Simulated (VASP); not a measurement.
# YRu2Rh4 (I4/mmm) in VASP: notebook

The runs below take YRu2Rh4 through single point, with PBE.

Program: VASP 6.6.1. These are calculated values, not measurements. Logs are shortened: lines on timing, memory, paths and dates and some standing lists are left out, and cuts for length are marked.

### Step 1. The cell of the first run

Symmetry: I4/mmm, No. 139, tetragonal system. Conventional cell: a = 6.625 Å, b = 6.625 Å, c = 5.095 Å, α = 90.00°, β = 90.00°, γ = 90.00°. Within 3.7 Å of Y (site symmetry 4/mmm) lie 12 Rh at 2.82 to 3.16 Å and 8 Ru at 3.55 Å. Within 3.4 Å of Ru (site symmetry -4m2) lie 2 Ru at 2.55 Å and 8 Rh at 2.71 Å. Within 3.5 Å of Rh (site symmetry m2m) lie 4 Rh at 2.64 to 2.72 Å and 4 Ru at 2.71 Å and 3 Y at 2.82 to 3.16 Å.

The cell was generated, and may not be a known phase.

### Step 2. Single point, PBE

The input, INCAR:

```
SYSTEM = YRu2Rh4
PREC = Accurate ; ENCUT = 520
EDIFF = 1E-7 ; ISMEAR = 0
SIGMA = 0.1 ; LREAL = .FALSE.
LASPH = .TRUE. ; NELM = 80
ALGO = Fast ; ISIF = 2
LWAVE = .FALSE. ; LCHARG = .TRUE.
GGA = PE ; LELF = .TRUE.
LVHAR = .TRUE. ; NBANDS = 58
```

The input, KPOINTS:

```
regular mesh
0
G
  8 8 8
  0 0 0
```

The input, POSCAR:

```
YRu2Rh4
1.0
   -3.3123048983      3.3123048983      2.5473457506
    3.3123048983     -3.3123048983      2.5473457506
    3.3123048983      3.3123048983     -2.5473457506
Y Ru Rh
1 2 4
Direct
    0.0000000000      0.0000000000      0.0000000000
    0.7500000000      0.2500000000      0.5000000000
    0.2500000000      0.7500000000      0.5000000000
    0.3010696656      0.3010696656      0.6021393311
    0.6989303344      0.6989303344      0.3978606689
    0.3010696656      0.6989303344      0.0000000000
    0.6989303344      0.3010696656      0.0000000000
```

Potentials or basis: VASP PAW PBE potentials, release 64 (Y_sv, Ru_pv, Rh_pv).

The run is started by

```
> cat potpaw_PBE.64/Y_sv/POTCAR potpaw_PBE.64/Ru_pv/POTCAR potpaw_PBE.64/Rh_pv/POTCAR > POTCAR
> mpirun -np 1 vasp_std > vasp.out
```

OUTCAR:

```text
SYSTEM = YRu2Rh4
   PREC = Accurate
   ENCUT = 520
   EDIFF = 1E-7
   ISMEAR = 0
   LREAL = .FALSE.
   LASPH = .TRUE.
   NELM = 80
   ISIF = 2
   GGA = PE

 ion  position               nearest neighbor table
   1  0.000  0.000  0.000-   4 2.82   5 2.82   7 2.82   6 2.82   7 3.16   6 3.16   7 3.16   6 3.16
                             5 3.16   4 3.16   4 3.16   5 3.16   2 3.55   3 3.55   2 3.55   3 3.55
   2  0.750  0.250  0.500-   3 2.55   3 2.55   5 2.71   4 2.71   7 2.71   7 2.71   6 2.71   6 2.71
                             4 2.71   5 2.71   1 3.55   1 3.55   1 3.55   1 3.55
   3  0.250  0.750  0.500-   2 2.55   2 2.55   5 2.71   4 2.71   6 2.71   6 2.71   7 2.71   7 2.71
                             4 2.71   5 2.71   1 3.55   1 3.55   1 3.55   1 3.55
   4  0.301  0.301  0.602-   6 2.64   7 2.64   2 2.71   3 2.71   3 2.71   2 2.71   5 2.72   5 2.72
                             1 2.82   1 3.16   1 3.16
   5  0.699  0.699  0.398-   6 2.64   7 2.64   2 2.71   3 2.71   3 2.71   2 2.71   4 2.72   4 2.72
                             1 2.82   1 3.16   1 3.16
   6  0.301  0.699  0.000-   4 2.64   5 2.64   2 2.71   3 2.71   3 2.71   2 2.71   7 2.72   7 2.72
                             1 2.82   1 3.16   1 3.16
   7  0.699  0.301  0.000-   4 2.64   5 2.64   3 2.71   2 2.71   2 2.71   3 2.71   6 2.72   6 2.72
                             1 2.82   1 3.16   1 3.16

  LATTYP: Found a body centered tetragonal cell.
 ALAT       =     6.6246097966
 C/A-ratio  =     0.7690553342

  Lattice vectors:

 A1 = (  -3.3123048983,   3.3123048983,   2.5473457506)
 A2 = (   3.3123048983,  -3.3123048983,   2.5473457506)
 A3 = (   3.3123048983,   3.3123048983,  -2.5473457506)

Analysis of symmetry for initial positions (statically):
=====================================================================
 Subroutine PRICEL returns:
 Original cell was already a primitive cell.

 Routine SETGRP: Setting up the symmetry group for a
 body centered tetragonal supercell.

 Subroutine GETGRP returns: Found 16 space group operations
 (whereof 16 operations were pure point group operations)
 out of a pool of 16 trial point group operations.

The static configuration has the point symmetry D_4h.

Analysis of symmetry for dynamics (positions and initial velocities):
=====================================================================
 Subroutine PRICEL returns:
 Original cell was already a primitive cell.

 Routine SETGRP: Setting up the symmetry group for a
 body centered tetragonal supercell.

 Subroutine GETGRP returns: Found 16 space group operations
 (whereof 16 operations were pure point group operations)
 out of a pool of 16 trial point group operations.

The dynamic configuration has the point symmetry D_4h.
[... 117 lines left out ...]
   POTIM  = 0.5000    time-step for ionic-motion
   TEBEG  =    0.0;   TEEND  =   0.0 temperature during run
   PSTRESS=    0.0 pullay stress
   NELECT =      99.0000    total number of electrons
   NUPDOWN=      -1.0000    fix difference up-down
   EMIN   =  10.00;   EMAX   =-10.00  energy-range for DOS
   EFERMI =   0.00;   METHOD = LEGACY
   ISMEAR =     0;   SIGMA  =   0.10  broadening in eV -4-tet -1-fermi 0-gaus
   EFERMI_NEDOS =   21; number of points for ismear=-14 and -15
   IALGO  =     68    algorithm
   IMIX   =      4    mixing-type and parameters
     AMIX     =   0.40;   BMIX     =  1.00
     AMIX_MAG =   1.60;   BMIX_MAG =  1.00
  volume/ion in A,a.u.               =      15.97       107.77
  Fermi-wavevector in a.u.,A,eV,Ry     =   1.572113  2.970863 33.627329  2.471539
  Thomas-Fermi vector in A             =   2.673596
   LORBIT       =      0    0 simple, 1 ext, 2 COOP (PROOUT), +10 PAW based schemes
   GGA     = PE    functional components
   LHFCALC =     F    Hartree Fock is set to
   AEXX    =    0.0000 exact exchange contribution
   IVDW    =     0    specifies the selected vdW correction
   LEPSILON=     F    determine dielectric tensor
   LRPA    =     F    only Hartree local field effects (RPA)
 non-spin polarized calculation
 RMM-DIIS sequential band-by-band and
 Gauss-broadening in eV      SIGMA  =   0.10
  energy-cutoff  :      520.00
  volume of cell :      111.79
 maximum number of plane-waves:      3046
   NGX = 19   NGY = 19   NGZ = 19

 number of electron      98.9999975 magnetization

 Free energy of the ion-electron system (eV)
  ---------------------------------------------------
  ext. energy  EPLUGINS =         0.00000000
  ---------------------------------------------------
  free energy    TOTEN  =       -55.27097305 eV

  energy without entropy =      -55.21533939  energy(sigma->0) =      -55.24315622

 E-fermi :   9.6013     XC(G=0): -12.9731

 val. band max:        9.6009590322   @ k =  -0.2500  -0.2500   0.1250
 cond. band min:       9.6038857534   @ k =   0.2500   0.1250   0.1250
 fundamental gap:      0.0029267212
 Fermi energy:         9.6012639770

 k-point     1 :       0.0000    0.0000    0.0000
  band No.  band energies     occupation
      1     -36.9815      2.00000
      2     -36.9213      2.00000
      3     -36.9213      2.00000
      4     -36.8677      2.00000
      5     -36.8677      2.00000
      6     -36.7174      2.00000
[... 1453 lines left out ...]
     57      12.0117      0.00000
     58      13.3632      0.00000

 [... further k-points ...]

------------------------ aborting loop because EDIFF is reached ----------------------------------------

  FORCE on cell =-STRESS in cart. coord.  units (eV):
  Direction    XX          YY          ZZ          XY          YZ          ZX
  --------------------------------------------------------------------------------------
  -------------------------------------------------------------------------------------
  Total       -0.0267783     -0.0267783     -0.0293886      0.0000000      0.0000000      0.0000000
  in kB       -0.3837825     -0.3837825     -0.4211931      0.0000000      0.0000000      0.0000000
  external PRESSURE =      -0.3962527 kB  Pullay stress =       0.0000000 kB

 VOLUME and BASIS-vectors are now :
 -----------------------------------------------------------------------------
  energy-cutoff  :      520.00
  volume of cell :      111.79
      direct lattice vectors                 reciprocal lattice vectors
    -3.312304898  3.312304898  2.547345751     0.000000000  0.150952287  0.196282739
     3.312304898 -3.312304898  2.547345751     0.150952287  0.000000000  0.196282739
     3.312304898  3.312304898 -2.547345751     0.150952287  0.150952287  0.000000000

 POSITION                                       TOTAL-FORCE (eV/Angst)
 -----------------------------------------------------------------------------------
      0.00000      0.00000      0.00000        -0.000000     -0.000000      0.000000
     -0.00000      3.31230      1.27367        -0.000000      0.000000      0.000000
      3.31230     -0.00000      1.27367        -0.000000      0.000000      0.000000
      1.99447      1.99447      0.00000         0.005495      0.005495     -0.000000
      1.31784      1.31784      2.54735        -0.005495     -0.005495      0.000000
      1.31784     -1.31784      2.54735        -0.005495      0.005495     -0.000000
     -1.31784      1.31784      2.54735         0.005495     -0.005495     -0.000000
 -----------------------------------------------------------------------------------
    total drift:                                0.000000     -0.000000      0.000000

  FREE ENERGIE OF THE ION-ELECTRON SYSTEM (eV)
  ---------------------------------------------------
  free  energy   TOTEN  =       -55.2709730493 eV

  energy  without entropy=      -55.2153393931  energy(sigma->0) =      -55.24315622
```

OSZICAR:

```text
N       E                     dE             d eps       ncg     rms          rms(c)
DAV:   1     0.123733468262E+04    0.12373E+04   -0.60182E+04  6876   0.189E+03
DAV:   2    -0.663991607021E+01   -0.12440E+04   -0.12167E+04  7232   0.588E+02
DAV:   3    -0.567186324815E+02   -0.50079E+02   -0.47842E+02  8772   0.115E+02
[... 20 lines left out ...]
RMM:  24    -0.552709723733E+02   -0.47517E-06   -0.45935E-06  3149   0.188E-03    0.229E-03
RMM:  25    -0.552709726605E+02   -0.28722E-06   -0.28334E-06  2968   0.171E-03    0.242E-03
RMM:  26    -0.552709728401E+02   -0.17958E-06   -0.19024E-06  3510   0.175E-03    0.235E-03
RMM:  27    -0.552709729676E+02   -0.12745E-06   -0.11771E-06  3739   0.177E-03    0.382E-03
RMM:  28    -0.552709730493E+02   -0.81705E-07   -0.75956E-07  3720   0.166E-03
   1 F= -.55270973E+02 E0= -.55243156E+02  d E =-.556337E-01
```

Run time: 16 min. Hardware: 1 thread of Oxide Virtual Turin-like, shared host; peak memory 0.46 GiB.

Results:

```
Free energy            : -55.2710 eV
Pressure               : 0.0 GPa
Largest force          : 0.008 eV/Å
Band gap on the k mesh : zero (an odd number of electrons rules out a gap without spin polarisation)
```

Forces in eV/Å, atoms in the order of the input:
```
Y    0.000  0.000  0.000
Ru   0.000  0.000  0.000
Ru   0.000  0.000  0.000
Rh   0.005  0.005  0.000
Rh  -0.005 -0.005  0.000
Rh  -0.005  0.005  0.000
Rh   0.005 -0.005  0.000
```

Levels at points of the mesh, in eV from the Fermi level:
| k point | band 46 | band 47 | band 48 | band 49 | band 50 | band 51 | band 52 | band 53 |
| --- | --- | --- | --- | --- | --- | --- | --- | --- |
| (0.00, 0.00, 0.00) | -0.44 | -0.27 | 0.36 | 0.36 | 0.42 | 0.42 | 1.07 | 1.46 |
| (0.50, 0.00, 0.00) | -0.90 | -0.62 | -0.35 | -0.28 | -0.25 | -0.12 | -0.10 | 0.17 |
| (0.50, 0.50, 0.00) | -1.21 | -0.82 | -0.23 | -0.07 | 0.09 | 0.12 | 0.19 | 1.15 |
| (0.50, 0.50, 0.50) | -1.43 | -0.44 | -0.39 | 0.04 | 0.26 | 0.27 | 0.27 | 0.75 |

### Step 3. Single point, PBE

The input, INCAR:

```
SYSTEM = YRu2Rh4
ALGO = Fast
EDIFF = 1E-7
ENCUT = 520
GGA = PE
ISIF = 2
ISMEAR = 0
LASPH = .TRUE.
LCHARG = .FALSE.
LREAL = .FALSE.
LWAVE = .FALSE.
NBANDS = 58
NELM = 60
PREC = Accurate
SIGMA = 0.1
```

The input, KPOINTS:

```
k-points
0
G
  8 8 8
  0 0 0
```

The input, POSCAR:

```
YRu2Rh4
1.0
   -3.3121807769      3.3121807769      2.5473981333
    3.3121807769     -3.3121807769      2.5473981333
    3.3121807769      3.3121807769     -2.5473981333
Y Ru Rh
1 2 4
Direct
    0.0000000000      0.0000000000      0.0000000000
    0.7500000000      0.2500000000      0.5000000000
    0.2500000000      0.7500000000      0.5000000000
    0.3010687388      0.3010687388      0.6021374776
    0.6989312612      0.6989312612      0.3978625224
    0.3010687388      0.6989312612      0.0000000000
    0.6989312612      0.3010687388      0.0000000000
```

Potentials or basis: VASP PAW PBE potentials, release 64 (Y_sv, Ru_pv, Rh_pv).

The run is started by

```
> cat potpaw_PBE.64/Y_sv/POTCAR potpaw_PBE.64/Ru_pv/POTCAR potpaw_PBE.64/Rh_pv/POTCAR > POTCAR
> mpirun -np 1 vasp_std > vasp.out
```

It took 17 min on 1 thread of Oxide Virtual Turin-like, shared host; peak memory 0.46 GiB.

The run converged. Its results:

- Free energy: -55.2710 eV
- Pressure: 0.0 GPa
- Largest force: 0.007 eV/Å
- Band gap on the k mesh: zero (an odd number of electrons rules out a gap without spin polarisation)

Forces on the atoms (eV/Å):
```
Y    0.000  0.000  0.000
Ru   0.000  0.000  0.000
Ru   0.000  0.000  0.000
Rh   0.005  0.005  0.000
Rh  -0.005 -0.005  0.000
Rh  -0.005  0.005  0.000
Rh   0.005 -0.005  0.000
```

Levels at points of the mesh, in eV from the Fermi level:
```
           k point  band 46  band 47  band 48  band 49  band 50  band 51  band 52  band 53
(0.00, 0.00, 0.00)    -0.44    -0.27     0.36     0.36     0.42     0.42     1.07     1.46
(0.50, 0.00, 0.00)    -0.90    -0.62    -0.35    -0.28    -0.25    -0.12    -0.10     0.17
(0.50, 0.50, 0.00)    -1.21    -0.82    -0.23    -0.07     0.09     0.12     0.19     1.15
(0.50, 0.50, 0.50)    -1.43    -0.44    -0.39     0.04     0.26     0.27     0.27     0.75
```
